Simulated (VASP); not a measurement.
# Zr6GeRu (Pm-3m) in VASP: single point with PBE

Aim: the single point of Zr6GeRu with PBE.

Program: VASP 6.6.1. These are calculated values, not measurements. Logs are shortened: lines on timing, memory, paths and dates and some standing lists are left out, and cuts for length are marked.

### 1 The cell of the first run

The structure is cubic, space group Pm-3m (No. 221). Conventional cell: a = 5.672 Å, b = 5.672 Å, c = 5.672 Å, α = 90.00°, β = 90.00°, γ = 90.00°. Within 3.7 Å of Zr (site symmetry 4/mmm) lie 4 Zr at 2.84 Å and 2 Ge at 2.84 Å. Zr (site symmetry 4/mmm) has 4 Zr at 2.84 Å and 2 Ru at 2.84 Å within 3.7 Å. Ge (site symmetry m-3m) has 6 Zr at 2.84 Å within 3.7 Å. Ru (site symmetry m-3m) has 6 Zr at 2.84 Å within 3.7 Å.

The cell was generated, and may not be a known phase.

### 2 Single point, PBE

Input file INCAR:

```
SYSTEM = Zr6GeRu
ALGO = Normal
EDIFF = 1E-6
ENCUT = 500
GGA = PE
GGA_COMPAT = .FALSE.
ISIF = 2
ISMEAR = 0
LASPH = .TRUE.
LCHARG = .FALSE.
LREAL = .FALSE.
LWAVE = .FALSE.
NBANDS = 60
NELM = 120
PREC = Accurate
SIGMA = 0.2
```

Input file KPOINTS:

```
k-points
0
G
  3 3 3
  0 0 0
```

Input file POSCAR:

```
Zr6GeRu
1.0
    5.6722402307      0.0000000000      0.0000000000
    0.0000000000      5.6722402307      0.0000000000
    0.0000000000      0.0000000000      5.6722402307
Zr Ge Ru
6 1 1
Direct
    0.5000000000      0.0000000000      0.0000000000
    0.0000000000      0.5000000000      0.0000000000
    0.0000000000      0.0000000000      0.5000000000
    0.0000000000      0.5000000000      0.5000000000
    0.5000000000      0.0000000000      0.5000000000
    0.5000000000      0.5000000000      0.0000000000
    0.0000000000      0.0000000000      0.0000000000
    0.5000000000      0.5000000000      0.5000000000
```

Potentials or basis: VASP PAW PBE potentials, release 64 (Zr_sv, Ge_d, Ru_pv).

Run with:

```bash
$ cat potpaw_PBE.64/Zr_sv/POTCAR potpaw_PBE.64/Ge_d/POTCAR potpaw_PBE.64/Ru_pv/POTCAR > POTCAR
$ mpirun -np 1 vasp_std > vasp.out
```

OUTCAR:

```text
SYSTEM = Zr6GeRu
   EDIFF = 1E-6
   ENCUT = 500
   GGA = PE
   ISIF = 2
   ISMEAR = 0
   LASPH = .TRUE.
   LREAL = .FALSE.
   NELM = 120
   PREC = Accurate

 ion  position               nearest neighbor table
   1  0.500  0.000  0.000-   5 2.84   6 2.84   7 2.84   5 2.84   6 2.84   7 2.84
   2  0.000  0.500  0.000-   4 2.84   6 2.84   7 2.84   4 2.84   7 2.84   6 2.84
   3  0.000  0.000  0.500-   4 2.84   5 2.84   7 2.84   7 2.84   4 2.84   5 2.84
   4  0.000  0.500  0.500-   2 2.84   3 2.84   8 2.84   2 2.84   3 2.84   8 2.84
   5  0.500  0.000  0.500-   1 2.84   3 2.84   8 2.84   1 2.84   8 2.84   3 2.84
   6  0.500  0.500  0.000-   1 2.84   2 2.84   8 2.84   8 2.84   1 2.84   2 2.84
   7  0.000  0.000  0.000-   1 2.84   2 2.84   3 2.84   3 2.84   2 2.84   1 2.84
   8  0.500  0.500  0.500-   4 2.84   5 2.84   6 2.84   6 2.84   5 2.84   4 2.84

  LATTYP: Found a simple cubic cell.
 ALAT       =     5.6722402307

  Lattice vectors:

 A1 = (   5.6722402307,   0.0000000000,   0.0000000000)
 A2 = (   0.0000000000,   5.6722402307,   0.0000000000)
 A3 = (   0.0000000000,   0.0000000000,   5.6722402307)

Analysis of symmetry for initial positions (statically):
=====================================================================
 Subroutine PRICEL returns:
 Original cell was already a primitive cell.

 Routine SETGRP: Setting up the symmetry group for a
 simple cubic supercell.

 Subroutine GETGRP returns: Found 48 space group operations
 (whereof 48 operations were pure point group operations)
 out of a pool of 48 trial point group operations.

The static configuration has the point symmetry O_h .

Analysis of symmetry for dynamics (positions and initial velocities):
=====================================================================
 Subroutine PRICEL returns:
 Original cell was already a primitive cell.

 Routine SETGRP: Setting up the symmetry group for a
 simple cubic supercell.

 Subroutine GETGRP returns: Found 48 space group operations
 (whereof 48 operations were pure point group operations)
 out of a pool of 48 trial point group operations.

The dynamic configuration has the point symmetry O_h .

 Subroutine INISYM returns: Found 48 space group operations
 (whereof 48 operations are pure point group operations),
 and found     1 'primitive' translations

----------------------------------------------------------------------------------------

                                     Primitive cell

  volume of cell :     182.5004

  direct lattice vectors                    reciprocal lattice vectors
     5.672240231  0.000000000  0.000000000     0.176297188  0.000000000  0.000000000
     0.000000000  5.672240231  0.000000000     0.000000000  0.176297188  0.000000000
     0.000000000  0.000000000  5.672240231     0.000000000  0.000000000  0.176297188

  length of vectors
     5.672240231  5.672240231  5.672240231     0.176297188  0.176297188  0.176297188

  position of ions in fractional coordinates (direct lattice)
     0.500000000  0.000000000  0.000000000
     0.000000000  0.500000000  0.000000000
     0.000000000  0.000000000  0.500000000
     0.000000000  0.500000000  0.500000000
     0.500000000  0.000000000  0.500000000
     0.500000000  0.500000000  0.000000000
     0.000000000  0.000000000  0.000000000
     0.500000000  0.500000000  0.500000000

  ion indices of the primitive-cell ions
   primitive index   ion index
                 1           1
                 2           2
                 3           3
                 4           4
                 5           5
                 6           6
                 7           7
                 8           8

----------------------------------------------------------------------------------------

 KPOINTS: k-points

Automatic generation of k-mesh.
 Grid dimensions read from file:
 generate k-points for:    3    3    3

 Generating k-lattice:

  Cartesian coordinates                     Fractional coordinates (reciprocal lattice)
     0.058765729  0.000000000  0.000000000     0.333333333  0.000000000  0.000000000
     0.000000000  0.058765729  0.000000000     0.000000000  0.333333333  0.000000000
     0.000000000  0.000000000  0.058765729     0.000000000  0.000000000  0.333333333

  Length of vectors
     0.058765729  0.058765729  0.058765729

  Shift w.r.t. Gamma in fractional coordinates (k-lattice)
     0.000000000  0.000000000  0.000000000

 Subroutine IBZKPT returns following result:
 ===========================================

 Found      4 irreducible k-points:

 Following reciprocal coordinates:
            Coordinates               Weight
  0.000000  0.000000  0.000000      1.000000
  0.333333  0.000000  0.000000      6.000000
  0.333333  0.333333  0.000000     12.000000
  0.333333  0.333333  0.333333      8.000000
   k-points           NKPTS =      4   k-points in BZ     NKDIM =      4   number of bands    NBANDS=     60
   number of dos      NEDOS =    301   number of ions     NIONS =      8
   total plane-waves  NPLWV =  74088
   dimension x,y,z NGX =    42 NGY =   42 NGZ =   42
   dimension x,y,z NGXF=    84 NGYF=   84 NGZF=   84
   ions per type =               6   1   1
   NGX,Y,Z   is equivalent  to a cutoff of  12.31, 12.31, 12.31 a.u.
   NGXF,Y,Z  is equivalent  to a cutoff of  24.62, 24.62, 24.62 a.u.
 SYSTEM =  Zr6GeRu
   PREC   = accura    normal or accurate (medium, high low for compatibility)
   ISTART =      0    job   : 0-new  1-cont  2-samecut
   ICHARG =      2    charge: 1-file 2-atom 10-const
   ISPIN  =      1    spin polarized calculation?
   LNONCOLLINEAR =      F non collinear calculations
   LSORBIT =      F    spin-orbit coupling
   LASPH  =      T    aspherical Exc in radial PAW
   ENCUT  =  500.0 eV  36.75 Ry    6.06 a.u.  10.34 10.34 10.34*2*pi/ulx,y,z
   NELM   =    120;   NELMIN=  2; NELMDL= -5     # of ELM steps
   EDIFF  = 0.1E-05   stopping-criterion for ELM
   LREAL  =      F    real-space projection
   EDIFFG = 0.1E-04   stopping-criterion for IOM
   NSW    =      0    number of steps for IOM
   IBRION =     -1    ionic relax: 0-MD 1-quasi-New 2-CG
   NFREE  =      0    steps in history (QN), initial steepest desc. (CG)
   ISIF   =      2    stress and relaxation
   ISYM   =      2    0-nonsym 1-usesym 2-fastsym
   POTIM  = 0.5000    time-step for ionic-motion
   TEBEG  =    0.0;   TEEND  =   0.0 temperature during run
   PSTRESS=    0.0 pullay stress
   NELECT =     100.0000    total number of electrons
   NUPDOWN=      -1.0000    fix difference up-down
   EMIN   =  10.00;   EMAX   =-10.00  energy-range for DOS
   EFERMI =   0.00;   METHOD = LEGACY
   ISMEAR =     0;   SIGMA  =   0.20  broadening in eV -4-tet -1-fermi 0-gaus
   EFERMI_NEDOS =   21; number of points for ismear=-14 and -15
   IALGO  =     38    algorithm
   IMIX   =      4    mixing-type and parameters
     AMIX     =   0.40;   BMIX     =  1.00
     AMIX_MAG =   1.60;   BMIX_MAG =  1.00
  volume/ion in A,a.u.               =      22.81       153.95
  Fermi-wavevector in a.u.,A,eV,Ry     =   1.339636  2.531545 24.417358  1.794625
  Thomas-Fermi vector in A             =   2.468012
   LORBIT       =      0    0 simple, 1 ext, 2 COOP (PROOUT), +10 PAW based schemes
   GGA     = PE    functional components
   LHFCALC =     F    Hartree Fock is set to
   AEXX    =    0.0000 exact exchange contribution
   IVDW    =     0    specifies the selected vdW correction
   LEPSILON=     F    determine dielectric tensor
   LRPA    =     F    only Hartree local field effects (RPA)
 non-spin polarized calculation
 Gauss-broadening in eV      SIGMA  =   0.20
  energy-cutoff  :      500.00
  volume of cell :      182.50
 maximum number of plane-waves:      4653
 NGX is ok and might be reduce to    42

 number of electron     100.0000000 magnetization

 number of electron      99.9999966 magnetization

 Free energy of the ion-electron system (eV)
  ---------------------------------------------------
  ext. energy  EPLUGINS =         0.00000000
  ---------------------------------------------------
  free energy    TOTEN  =       -60.63279199 eV

  energy without entropy =      -60.31665899  energy(sigma->0) =      -60.47472549

 E-fermi :   8.1049     XC(G=0): -10.9686

 val. band max:        8.0957693095   @ k =   0.3333   0.3333   0.0000
 cond. band min:       8.1624828313   @ k =   0.3333   0.3333   0.3333
 fundamental gap:      0.0667135218
 Fermi energy:         8.1048766332

 k-point     1 :       0.0000    0.0000    0.0000
  band No.  band energies     occupation
      1     -40.6096      2.00000
      2     -40.5128      2.00000
      3     -40.5128      2.00000
      4     -40.3283      2.00000
      5     -40.3283      2.00000
      6     -40.2438      2.00000
[... 52 lines left out ...]
     59      10.4743      0.00000
     60      10.7574      0.00000

 k-point     2 :       0.3333    0.0000    0.0000
  band No.  band energies     occupation
      1     -40.5803      2.00000
      2     -40.5317      2.00000
      3     -40.4694      2.00000
      4     -40.3733      2.00000
      5     -40.3136      2.00000
      6     -40.2716      2.00000
[... 52 lines left out ...]
     59      10.4143      0.00000
     60      10.4145      0.00000

 k-point     3 :       0.3333    0.3333    0.0000
  band No.  band energies     occupation
      1     -40.5510      2.00000
      2     -40.5157      2.00000
      3     -40.4598      2.00000
      4     -40.3863      2.00000
      5     -40.3311      2.00000
      6     -40.3002      2.00000
[... 52 lines left out ...]
     59      10.3002      0.00000
     60      10.6799      0.00000

 k-point     4 :       0.3333    0.3333    0.3333
  band No.  band energies     occupation
      1     -40.5181      2.00000
      2     -40.4722      2.00000
      3     -40.4722      2.00000
      4     -40.3763      2.00000
      5     -40.3763      2.00000
      6     -40.3334      2.00000
[... 52 lines left out ...]
     59      10.1503      0.00000
     60      10.1755      0.00000

------------------------ aborting loop because EDIFF is reached ----------------------------------------

  FORCE on cell =-STRESS in cart. coord.  units (eV):
  Direction    XX          YY          ZZ          XY          YZ          ZX
  --------------------------------------------------------------------------------------
  -------------------------------------------------------------------------------------
  Total        0.5437940      0.5437940      0.5437940     -0.0000000     -0.0000000      0.0000000
  in kB        4.7739859      4.7739859      4.7739859     -0.0000000     -0.0000000      0.0000000
  external PRESSURE =       4.7739859 kB  Pullay stress =       0.0000000 kB

 VOLUME and BASIS-vectors are now :
 -----------------------------------------------------------------------------
  energy-cutoff  :      500.00
  volume of cell :      182.50
      direct lattice vectors                 reciprocal lattice vectors
     5.672240231  0.000000000  0.000000000     0.176297188  0.000000000  0.000000000
     0.000000000  5.672240231  0.000000000     0.000000000  0.176297188  0.000000000
     0.000000000  0.000000000  5.672240231     0.000000000  0.000000000  0.176297188

 POSITION                                       TOTAL-FORCE (eV/Angst)
 -----------------------------------------------------------------------------------
      2.83612      0.00000      0.00000         0.000000      0.000000      0.000000
      0.00000      2.83612      0.00000         0.000000      0.000000      0.000000
      0.00000      0.00000      2.83612         0.000000      0.000000      0.000000
      0.00000      2.83612      2.83612         0.000000      0.000000      0.000000
      2.83612      0.00000      2.83612         0.000000      0.000000      0.000000
      2.83612      2.83612      0.00000         0.000000      0.000000      0.000000
      0.00000      0.00000      0.00000         0.000000      0.000000      0.000000
      2.83612      2.83612      2.83612         0.000000      0.000000      0.000000
 -----------------------------------------------------------------------------------
    total drift:                                0.000000      0.000000     -0.000000

  FREE ENERGIE OF THE ION-ELECTRON SYSTEM (eV)
  ---------------------------------------------------
  free  energy   TOTEN  =       -60.6327919862 eV

  energy  without entropy=      -60.3166589913  energy(sigma->0) =      -60.47472549
```

It took 75 s on 1 thread of Intel Xeon (Emerald Rapids), shared host; peak memory 0.27 GiB.

Results:

```
Free energy            : -60.6328 eV
Pressure               : 0.5 GPa
Band gap on the k mesh : zero (bands 50 and 51 overlap by 1.06 eV)
```

Caveat: the k points lie up to 0.37 Å⁻¹ apart, too coarse for converged energies and pressures of a metal.

The gap in the log of VASP goes by the Fermi energy; the results here count the filled bands.